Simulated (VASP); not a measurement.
Set up this calculation in VASP 6.6.1, as the native input.

```yaml
Task: single point
Functional: PBE
Potentials_or_basis: VASP PAW PBE potentials, release 64 (Ta_pv, N)
Cutoff: 520 eV
k_mesh: 15 × 15 × 8
Occupations: gaussian, width 0.15 eV
Spin: no spin polarisation
Dipole_correction: no
Further_INCAR_settings: ALGO = Fast; EDIFF = 1e-07; NBANDS = 24
```

The structure of TaN lies in POSCAR:

```
TaN
1.0
    3.2701449688      0.0000000000      0.0000000000
   -1.6350724844      2.4225786965      0.0000000000
    0.0000000000      0.0000000000      6.5603309571
Ta N
2 2
Direct
    0.3333333333      0.6666666667      0.0304880884
    0.6666666667      0.3333333333      0.5304880884
    0.3333333333      0.6666666667      0.3545119116
    0.6666666667      0.3333333333      0.8545119116
```

This cell differs from its parent crystal: strain +e along x and -e along y +0.0750, strain +e along z and -e/2 along x and y +0.0750.

These files were run (other wordings do the same):

INCAR

```
SYSTEM = TaN
ALGO = Fast ; EDIFF = 1E-7
ENCUT = 520 ; GGA = PE
ISIF = 2 ; ISMEAR = 0
LASPH = .TRUE. ; LCHARG = .FALSE.
LREAL = .FALSE. ; LWAVE = .FALSE.
NBANDS = 24 ; NELM = 80
PREC = Accurate ; SIGMA = 0.15
```

KPOINTS

```
k-points
0
G
  15 15 8
  0 0 0
```

Potentials or basis: VASP PAW PBE potentials, release 64 (Ta_pv, N).

Launch:

```console
$ cat potpaw_PBE.64/Ta_pv/POTCAR potpaw_PBE.64/N/POTCAR > POTCAR
$ mpirun -np 1 vasp_std > vasp.out
```

Results of the run:

```
Pressure               : 2.6 GPa
Largest force          : 1.985 eV/Å
Band gap on the k mesh : zero (bands 16 and 17 overlap by 0.45 eV)
```

Caveat: the cell differs from its parent crystal (strain +e along x and -e along y +0.0750, strain +e along z and -e/2 along x and y +0.0750); the stress differs along the axes, from -25 to 38 GPa; spin-orbit coupling is left out, which moves the levels of the heavy elements; forces of over 1 eV/Å act on the atoms, so gaps and moduli don't describe the material at rest.

Wall time 6.9 min on 1 thread of Oxide Virtual Turin-like Processor, on a shared host, peak memory 0.4 GiB.
